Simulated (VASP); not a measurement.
C, 8 atoms in the cell. Symmetry: Fmmm, No. 69, orthorhombic system. Conventional cell: a = 2.467 Å, b = 4.272 Å, c = 8.442 Å, α = 90.00°, β = 90.00°, γ = 90.00°. Within 1.9 Å of C (site symmetry m2m) lie 3 C at 1.42 Å.  This cell differs from its parent crystal: strain along c alone, the other axes held: -1.0 %, then relaxed in part.

```yaml
Program: VASP 6.6.1
Task: single point
Functional: PBE
Potentials_or_basis: VASP PAW PBE potentials, release 64 (C)
Cutoff: 520 eV
k_mesh: 14 × 8 × 4
Occupations: gaussian, width 0.1 eV
Spin: no spin polarisation
Dipole_correction: no
Further_INCAR_settings: ALGO = Normal; EDIFF = 1e-06; NBANDS = 26
```

Potentials or basis: VASP PAW PBE potentials, release 64 (C).

Launch:

```console
$ cat potpaw_PBE.64/C/POTCAR > POTCAR
$ mpirun -np 1 vasp_std > vasp.out
```

Hardware: 1 thread of AMD EPYC 9R45 96-Core Processor (Zen 5) (shared host).

**Question.** How long does it take, and how much memory?

**Answer.** It took 110 s on 1 thread of AMD EPYC 9R45 96-Core Processor (Zen 5), on a shared host, peak memory 0.27 GiB. Counts: scf iterations 13, k points 120.
